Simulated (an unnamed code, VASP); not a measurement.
FePt: VASP beside the unnamed code

The input INCAR:

```
PREC = Accurate ; ENCUT = 690
EDIFF = 1E-6 ; ISMEAR = -1
SIGMA = 0.05 ; LREAL = False
LASPH = True ; NELM = 200
ALGO = Normal ; ISIF = 2
LWAVE = False ; LCHARG = False
ISPIN = 2 ; MAGMOM = 0 3
LORBIT = 11 ; LMAXMIX = 4
GGA = CA ; NBANDS = 28
GGA_COMPAT = False
```

Contents of KPOINTS:

```
Automatic mesh
0
Gamma
  10 10 7
```

Contents of POSCAR:

```
FePt
1.0
    2.6866914338      0.0000000000      0.0000000000
    0.0000000000      2.6866914338      0.0000000000
    0.0000000000      0.0000000000      3.6697235666
Pt Fe
1 1
Direct
    0.5000000000      0.5000000000      0.5000000000
    0.0000000000      0.0000000000      0.0000000000
```

Contents of input.yaml:

```yaml
crystal:
  lattice:
    - [2.6866914338, 0.0, 0.0]
    - [0.0, 2.6866914338, 0.0]
    - [0.0, 0.0, 3.6697235666]
  atoms:
    - { symbol: Pt, position: [0.5, 0.5, 0.5] }
    - { symbol: Fe, position: [0.0, 0.0, 0.0], spin: 3.0 }
hamiltonian:
  xc: lda
  pseudopotentials: { kind: paw }
magnetization:
  spin_polarized: true
kpoints:
  mp_grid: { grid: [10, 10, 7] }
scf:
  occupations: { method: fermi_dirac, width: 0.05 }
output:
  forces: true
  stress: true
  eigenvalues: true
  write_density: true
  write_potential: true
  elf: true
  volumetric_format: npy
```

Alike in both runs: task single point; functional LDA; k mesh 10 × 10 × 7; occupations fermi-dirac, width 0.05 eV; collinear spin.

|  | VASP | unnamed code |
| --- | --- | --- |
| version | VASP 6.6.1 | unnamed code |
| potentials or method | VASP PAW LDA potentials, release 64 (Pt_sv_GW, Fe_sv) | unnamed-code PAW |
| plane-wave cutoff (eV) | 690 | 420 |
| valence electrons in the cell | 34 | 34 |

The unnamed code gave:

| Quantity | Value |
| --- | --- |
| gap on the k mesh at the Fermi level (eV) | none |
| pressure (GPa) | -3.8 |
| traceless stress, the component that is largest in VASP (GPa) | 0.73 |
| net moment per atom (μB) | 1.59 |
| size of the moment on the site where the two differ most (μB) | 2.80 |

**Question.** Estimate VASP's values.

**Answer.** gap on the k mesh at the Fermi level (eV): none; pressure (GPa): -4.4; traceless stress, the component that is largest in VASP (GPa): 0.65; net moment per atom (μB): 1.58; size of the moment on the site where the two differ most (μB): 2.67.

LDA's correlation is that of Perdew and Zunger in VASP and of Perdew and Wang (1992) in the unnamed code. Site moments also hang on the region over which each program counts them. A gap of «none» marks a metal or a gap that the smearing closes.

Spin-orbit coupling is off throughout.

Run times:

- unnamed code: 4.7 s of wall time on 2 threads of an Arm Neoverse V2, started by `dft run input.yaml --threads 2 --pin off --max-ram 5632MiB --backend cpu --events-out ev --progress --plain --runs-dir out`.

Each time is that of a single run on a host shared with other jobs, which can slow it. A time includes anything else that the run computed. The unnamed code was a development build.
